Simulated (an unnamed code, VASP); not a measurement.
# One calculation of HfH, two programs

Contents of INCAR:

```
  PREC = Accurate
  ENCUT = 520
  EDIFF = 1E-6
  ISMEAR = 0
  SIGMA = 0.1
  LREAL = F
  LASPH = T
  NELM = 60
  ALGO = Fast
  ISIF = 2
  LWAVE = F
  LCHARG = F
  GGA = PE
  NBANDS = 12
```

Contents of KPOINTS:

```
regular mesh
0
Gamma
  6 6 6
```

Contents of POSCAR:

```
HfH
1.0
    0.0000000000      2.4157013500      2.4157013500
    2.4157013500      0.0000000000      2.4157013500
    2.4157013500      2.4157013500      0.0000000000
Hf H
1 1
Direct
    0.0000000000      0.0000000000      0.0000000000
    0.5000000000      0.5000000000      0.5000000000
```

Input for the unnamed code:

```yaml
crystal:
  lattice:
    - [0.0, 2.41570135, 2.41570135]
    - [2.41570135, 0.0, 2.41570135]
    - [2.41570135, 2.41570135, 0.0]
  atoms:
    - { symbol: Hf, position: [0.0, 0.0, 0.0] }
    - { symbol: H, position: [0.5, 0.5, 0.5] }
basis:
  ecutwfc: 420
kpoints:
  mp_grid: { grid: [6, 6, 6] }
hamiltonian:
  xc: pbe
scf:
  occupations: { method: gaussian, width: 0.1 }
  lower_state_search: "off"
output:
  forces: true
  stress: true
  eigenvalues: true
```

Change from the starting cell: species swapped into the NaH type (Fm-3m, No. 225).

Alike in both runs: task single point; functional PBE; k mesh 6 × 6 × 6; occupations gaussian, width 0.1 eV; no spin polarisation.

|  | VASP | unnamed code |
| --- | --- | --- |
| version | VASP 6.6.1 | unnamed code |
| potentials or method | VASP PAW PBE potentials, release 64 (Hf_pv, H) | scalar-relativistic, plane waves, PAW |
| plane-wave cutoff (eV) | 520 | 420 |
| valence electrons in the cell | 11 | 27 |

```csv
,VASP,unnamed code,unnamed code less VASP
gap on the k mesh at the Fermi level (eV),none,none,-
pressure (GPa),-17.3,-16.7,+0.61
```

A gap of «none» marks a metal or a gap that the smearing closes. VASP's potentials hold 11 valence electrons a cell and the unnamed code's 27, so a difference there can come from the potentials and not from the codes.

The k mesh is coarse, so the values compare programs but aren't converged. Spin-orbit coupling is off throughout.

Run times:

|  | unnamed code | VASP |
| --- | --- | --- |
| wall time | 0.86 s | not given |
| run on | 1 thread | 1 core |
| processor | Arm Neoverse V1 | virtual AMD Turin |
| launch command | `dft run input.yaml --threads 1 --pin off --max-ram 2560MiB --backend cpu --events-out ev --progress --plain --runs-dir out` | `mpirun -np 1 vasp_std > vasp.out` |

Each run was timed once on a shared host, so it is rough. A run may also have computed things that aren't shown. The unnamed code was a development build.
